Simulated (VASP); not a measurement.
Set up this calculation in VASP 6.6.1, as the native input.

| Item | Value |
| --- | --- |
| Task | single point |
| Functional | PBE |
| Potentials or basis | VASP PAW PBE potentials, release 64 (Sr_sv, V_sv) |
| Cutoff | 520 eV |
| k mesh | 10 × 10 × 10 |
| Occupations | gaussian, width 0.1 eV |
| Spin | collinear spin, ferromagnetic start |
| Starting moments | [0.21, 0.21, 3.99] μB |
| Dipole correction | no |
| Further INCAR settings | ALGO = Normal; EDIFF = 1e-06; NBANDS = 28 |

The structure of Sr2V lies in POSCAR:

```
Sr2V
1.0
    0.0000000000      4.0220397195      4.0220397195
    4.0220397195      0.0000000000      4.0220397195
    4.0220397195      4.0220397195      0.0000000000
Sr V
2 1
Direct
    0.2500000000      0.2500000000      0.2500000000
    0.7500000000      0.7500000000      0.7500000000
    0.0000000000      0.0000000000      0.0000000000
```

The cell was generated, and may not be a known phase.

The input as run:

INCAR

```
SYSTEM = Sr2V
  PREC = Accurate
  ENCUT = 520
  EDIFF = 1E-6
  ISMEAR = 0
  SIGMA = 0.1
  LREAL = .FALSE.
  LASPH = .TRUE.
  NELM = 150
  ALGO = Normal
  ISIF = 2
  LWAVE = .FALSE.
  LCHARG = .TRUE.
  ISPIN = 2
  MAGMOM = 0.21 0.21 3.99
  LORBIT = 11
  LMAXMIX = 4
  GGA = PE
  LELF = .TRUE.
  LVHAR = .TRUE.
  NBANDS = 28
```

KPOINTS

```
regular mesh
0
G
  10 10 10
  0 0 0
```

Potentials or basis: VASP PAW PBE potentials, release 64 (Sr_sv, V_sv).

Launch:

```bash
$ cat potpaw_PBE.64/Sr_sv/POTCAR potpaw_PBE.64/V_sv/POTCAR > POTCAR
$ mpirun -np 1 vasp_std > vasp.out
```

It gave:

| Item | Value |
| --- | --- |
| Pressure | 0.1 GPa |
| Band gap on the k mesh | zero (filled and empty bands overlap) |
| Net moment | 4.97 μB per cell |
| Site moments | Sr +0.12; V +3.16 μB |
| Valence electrons inside the program's atomic spheres | Sr 7.96; V 11.43 |

Wall time 6.8 min on 1 thread of AMD EPYC 7R13 Processor (Zen 3) (shared host), peak memory 0.44 GiB.
